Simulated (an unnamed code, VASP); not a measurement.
## ZnAuF3: VASP beside the unnamed code

Contents of INCAR:

```
PREC     = Accurate       # precision mode
ENCUT    = 700            # plane-wave cutoff, eV
EDIFF    = 1E-7           # SCF threshold, eV
ISMEAR   = 0              # smearing method
SIGMA    = 0.1            # smearing width, eV
LREAL    = False          # projectors in reciprocal space
LASPH    = True           # aspherical terms in the spheres
NELM     = 120            # most SCF steps
ALGO     = Normal         # electronic algorithm
ISIF     = 3              # what is computed and relaxed
LWAVE    = False          # write WAVECAR
LCHARG   = False          # write CHGCAR
GGA      = PE             # functional
IBRION   = 2              # ionic algorithm
NSW      = 90             # ionic steps
EDIFFG   = -0.04          # ionic threshold
GGA_COMPAT= False        
NELMIN   = 4
```

File KPOINTS:

```
regular mesh
0
Gamma
  6 6 4
```

POSCAR

```
ZnAuF3
1.0
    3.1654712100      0.0000000000      0.0000000000
    0.0000000000      3.1654712100      0.0000000000
    0.0000000000      0.0000000000      7.2389899100
Zn Au F
1 1 3
Direct
    0.0000000000      0.0000000000      0.0000000000
    0.0000000000      0.0000000000      0.5000000000
    0.5000000000      0.5000000000      0.0000000000
    0.0000000000      0.5000000000      0.0000000000
    0.5000000000      0.0000000000      0.0000000000
```

Input for the unnamed code:

```yaml
crystal:
  lattice:
    - [3.16547121, 0.0, 0.0]
    - [0.0, 3.16547121, 0.0]
    - [0.0, 0.0, 7.23898991]
  atoms:
    - { symbol: Zn, position: [0.0, 0.0, 0.0] }
    - { symbol: Au, position: [0.0, 0.0, 0.5] }
    - { symbol: F, position: [0.5, 0.5, 0.0] }
    - { symbol: F, position: [0.0, 0.5, 0.0] }
    - { symbol: F, position: [0.5, 0.0, 0.0] }
basis:
  ecutwfc: 420
kpoints:
  mp_grid: { grid: [6, 6, 4] }
hamiltonian:
  xc: pbe
scf:
  occupations: { method: gaussian, width: 0.1 }
  lower_state_search: "off"
output:
  forces: true
  stress: true
  eigenvalues: true
relax:
  adjacent_minimum: "off"
  f_tol: 0.04
  max_steps: 70
  cell: { stress_tol: 0.4 }
```

Alike in both runs: task relaxation of cell and atoms; functional PBE; k mesh 6 × 6 × 4; occupations gaussian, width 0.1 eV; no spin polarisation.

```csv
,VASP,unnamed code
version,VASP 6.6.1,unnamed code
potentials or method,"VASP PAW PBE potentials, release 64 (Zn, Au_sv_GW, F)","scalar-relativistic, plane waves, PAW"
plane-wave cutoff (eV),700,420
valence electrons in the cell,52,52
```

|  | VASP | unnamed code | unnamed code less VASP |
| --- | --- | --- | --- |
| gap on the k mesh at the Fermi level, each at its own relaxed structure (eV) | none | none | - |
| relaxed volume (Å³/atom) | 18.27 | 18.61 | +0.340 |
| relaxed length of the cell vector where the two differ most in proportion (Å) | 4.116 | 4.172 | +0.0566 |

A gap of «none» marks a metal or a gap that the smearing closes.

Neither program's run includes spin-orbit coupling. Noted on VASP's run: the volume moved by over 15 %.

Time and hardware:

|  | VASP | unnamed code |
| --- | --- | --- |
| wall time | not given | 59 s |
| run on | 1 core | 1 thread |
| processor | Intel Xeon Platinum 8488C (Sapphire Rapids) | Intel Xeon Platinum 8488C (Sapphire Rapids) |
| launch command | `mpirun -np 1 vasp_std > vasp.out` | `dft run input.yaml --threads 1 --pin off --max-ram 2560MiB --backend cpu --events-out ev --progress --plain --runs-dir out` |

Each time is that of a single run on a host shared with other jobs, which can slow it. The unnamed code's time covers its whole relaxation, of 17 steps. The unnamed code was a development build. These times show the scale of the cost.
